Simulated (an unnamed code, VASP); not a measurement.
Au: VASP beside the unnamed code

```
CELL_PARAMETERS angstrom
1.41131 -2.55593 0.00000
1.41131 2.55593 0.00000
0.00000 0.00000 4.89317
ATOMIC_POSITIONS crystal
Au 0.33467 0.66533 0.25000
Au 0.66533 0.33467 0.75000
```

Alike in both runs: task single point; functional PBE; k mesh 20 × 20 × 11; occupations fermi-dirac, width 0.05 eV; no spin polarisation.

|  | VASP | unnamed code |
| --- | --- | --- |
| version | VASP 6.6.1 | unnamed code |
| potentials or method | VASP PAW PBE potentials, release 64 (Au) | scalar-relativistic, plane waves |
| plane-wave cutoff (eV) | 500 | 1100 |
| valence electrons in the cell | 22 | 38 |

|  | VASP | unnamed code | unnamed code less VASP |
| --- | --- | --- | --- |
| gap on the k mesh at the Fermi level (eV) | none | none | - |
| pressure (GPa) | 2.9 | 3.2 | +0.31 |
| traceless stress, the component that is largest in VASP (GPa) | 1.71 | 1.73 | +0.018 |
| rms of the force components (eV/Å) | 0.010 | 0.010 | 0.0000 |

Atom by atom the forces differ by 0.000 eV/Å (rms over components). A gap of «none» marks a metal or a gap that the smearing closes. With one functional, cell and mesh, what is left measures potentials, basis and numerics. VASP's potentials hold 22 valence electrons a cell and the unnamed code's 38, so a difference there can come from the potentials and not from the codes. The unnamed code's warnings: stress scf threshold loose.

Spin-orbit coupling is off throughout.

How long it took:

- unnamed code: 48 s of wall time on 2 threads of an Arm Neoverse V2, started by `dft run input.yaml --threads 2 --pin off --max-ram 4096MiB --backend cpu --events-out ev --progress --plain --runs-dir out`.

Each time is that of a single run on a shared host, so it is rough. A run may also have computed things that aren't shown. The unnamed code was a development build. These times show the scale of the cost.
